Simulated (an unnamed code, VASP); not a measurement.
## Mg2CdS3 in VASP and in the unnamed code

File INCAR:

```
SYSTEM = Mg2CdS3
  PREC = Accurate
  ENCUT = 600
  EDIFF = 1E-7
  ISMEAR = 0
  SIGMA = 0.02
  LREAL = .FALSE.
  LASPH = .TRUE.
  NELM = 80
  ALGO = Normal
  ISIF = 3
  LWAVE = .FALSE.
  LCHARG = .FALSE.
  GGA = PE
  IBRION = 2
  NSW = 100
  EDIFFG = -0.01
```

The input KPOINTS:

```
Automatic mesh
0
G
  12 12 4
  0 0 0
```

File POSCAR:

```
Mg2CdS3
1.0
    3.7690887118      0.0000000000      0.0000000000
   -1.8845443559      3.2641265736      0.0000000000
    0.0000000000      0.0000000000      9.2267705405
Mg Cd S
2 1 3
Direct
    0.6666666667      0.3333333333      0.8381162657
    0.3333333333      0.6666666667      0.1618837343
    0.0000000000      0.0000000000      0.5000000000
    0.3333333333      0.6666666667      0.6783877692
    0.6666666667      0.3333333333      0.3216122308
    0.0000000000      0.0000000000      0.0000000000
```

Input for the unnamed code:

```yaml
crystal:
  lattice:
    - [3.7690887118, 0.0, 0.0]
    - [-1.8845443559, 3.2641265736, 0.0]
    - [0.0, 0.0, 9.2267705405]
  atoms:
    - { symbol: Mg, position: [0.6666666667, 0.3333333333, 0.8381162657] }
    - { symbol: Mg, position: [0.3333333333, 0.6666666667, 0.1618837343] }
    - { symbol: Cd, position: [0.0, 0.0, 0.5] }
    - { symbol: S, position: [0.3333333333, 0.6666666667, 0.6783877692] }
    - { symbol: S, position: [0.6666666667, 0.3333333333, 0.3216122308] }
    - { symbol: S, position: [0.0, 0.0, 0.0] }
basis:
  ecutwfc: 420
kpoints:
  mp_grid: { grid: [12, 12, 4] }
hamiltonian:
  xc: pbe
scf:
  occupations: { method: gaussian, width: 0.02 }
output:
  forces: true
  stress: true
  eigenvalues: true
  write_density: true
  write_potential: true
  elf: true
  volumetric_format: npy
relax:
  adjacent_minimum: "off"
  f_tol: 0.01
  max_steps: 80
  cell: { stress_tol: 0.05 }
```

Alike in both runs: task relaxation of cell and atoms; functional PBE; k mesh 12 × 12 × 4; occupations gaussian, width 0.02 eV; no spin polarisation.

```csv
,VASP,unnamed code
version,VASP 6.6.1,unnamed code
potentials or method,"VASP PAW PBE potentials, release 64 (Mg, Cd, S)","scalar-relativistic, plane waves, PAW"
plane-wave cutoff (eV),600,420
valence electrons in the cell,34,58
```

```csv
,VASP,unnamed code,unnamed code less VASP
"gap on the k mesh at the Fermi level, each at its own relaxed structure (eV)",1.68,1.69,+0.013
relaxed volume (Å³/atom),18.86,18.88,+0.017
relaxed length of the cell vector where the two differ most in proportion (Å),9.229,9.233,+0.0037
```

VASP's potentials hold 34 valence electrons a cell and the unnamed code's 58, so a difference there can come from the potentials and not from the codes.

Run times:

- unnamed code: 119 s of wall time on 1 thread of an Intel Xeon at 2.5 GHz (Skylake/Cascade Lake), started by `dft run input.yaml --threads 1 --pin off --max-ram 2560MiB --backend cpu --events-out ev --progress --plain --runs-dir out`.

Each time is that of a single run on a host shared with other jobs, which can slow it. The unnamed code's time covers its whole relaxation, of 4 steps. The unnamed code was a development build. These times show the scale of the cost.
